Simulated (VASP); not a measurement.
A run of VASP 6.6.1 is set up as follows.

The input POSCAR:

```
Cr
1.0
   -1.4000709687      1.4000709687      1.4000709687
    1.4000709687     -1.4000709687      1.4000709687
    1.4000709687      1.4000709687     -1.4000709687
Cr
1
Direct
    0.0000000000      0.0000000000      0.0000000000
```

File INCAR.step1:

```
PREC = Accurate ; ENCUT = 550
ISMEAR = -1 ; SIGMA = 0.1
LREAL = False ; LASPH = True
NELM = 120 ; NBANDS = 12
GGA = PE ; ALGO = Normal
EDIFF = 1E-5 ; LWAVE = True
LCHARG = False ; GGA_COMPAT = False
```

INCAR.step2

```
PREC = Accurate ; ENCUT = 550
EDIFF = 1E-6 ; ISMEAR = -1
SIGMA = 0.1 ; LREAL = False
LASPH = True ; NELM = 120
ALGO = Normal ; ISIF = 2
LWAVE = False ; LCHARG = True
METAGGA = R2SCAN ; LMIXTAU = True
LELF = True ; LVHAR = True
NBANDS = 12 ; ISTART = 1
GGA_COMPAT = False
```

File KPOINTS:

```
regular mesh
0
Gamma
  17 17 17
```

Potentials or basis: VASP PAW PBE potentials, release 64 (Cr_pv).

Launch:

```console
$ cat potpaw_PBE.64/Cr_pv/POTCAR > POTCAR
$ cp INCAR.step1 INCAR
$ mpirun -np 1 vasp_std > vasp.out
$ cp INCAR.step2 INCAR
$ mpirun -np 1 vasp_std > vasp.out
```

Q: Predict the pressure.

A: 9.9 GPa.

Q: What does it give for the band gap on the k mesh?

A: Zero (band 6 reaches 14.24 eV, above the bottom of band 7 at 10.64 eV).

Caveat: the PAW data sets were made with another functional, which shifts forces and pressure a little; the run has no spin polarisation. Spin polarisation is off, so any magnetic state and its effect on volume and gap are missing.

The r2SCAN single point behind this took 2.5 min of wall time on one MPI rank of Intel Xeon 8259CL. The host was shared with other jobs, which can slow a run.
